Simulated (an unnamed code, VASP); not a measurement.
Two plane-wave programs on FeS2

```
Fe S
1.0
     4.36741    0.00000    0.00000
     0.00000    5.33314    0.00000
     0.00000    0.00000    3.27753
Fe S
2 4
Direct
  0.50000 0.50000 0.50000
  0.00000 0.00000 0.00000
  0.29391 0.87432 0.50000
  0.70609 0.12568 0.50000
  0.20609 0.37432 0.00000
  0.79391 0.62568 0.00000
```

Change from the starting cell: strain along c alone, the other axes held, atoms relaxed: -2.0 %.

Alike in both runs: task relaxation of the atoms; functional PBEsol; k mesh 6 × 6 × 8; occupations gaussian, width 0.02 eV; no spin polarisation.

|  | VASP | unnamed code |
| --- | --- | --- |
| version | VASP 6.6.1 | unnamed code |
| potentials or method | VASP PAW PBE potentials, release 64 (Fe, S) | scalar-relativistic, plane waves, PAW |
| plane-wave cutoff (eV) | 520 | 420 |
| valence electrons in the cell | 40 | 56 |

|  | VASP | unnamed code | unnamed code less VASP |
| --- | --- | --- | --- |
| gap on the k mesh at the Fermi level, each at its own relaxed structure (eV) | 0.92 | 0.95 | +0.026 |

VASP's potentials were made for PBE, not for PBEsol. VASP's potentials hold 40 valence electrons a cell and the unnamed code's 56, so a difference there can come from the potentials and not from the codes. The unnamed code's warnings: stress scf threshold loose.

Cost of the runs:

- unnamed code: 53 s of wall time on 1 thread of an Arm Neoverse V1, started by `dft run input.yaml --threads 1 --pin off --max-ram 2560MiB --backend cpu --events-out ev --progress --plain --runs-dir out`.

Each time is that of a single run on a shared host, so it is rough. The unnamed code's time covers its whole relaxation, of 4 steps. The unnamed code was a development build.
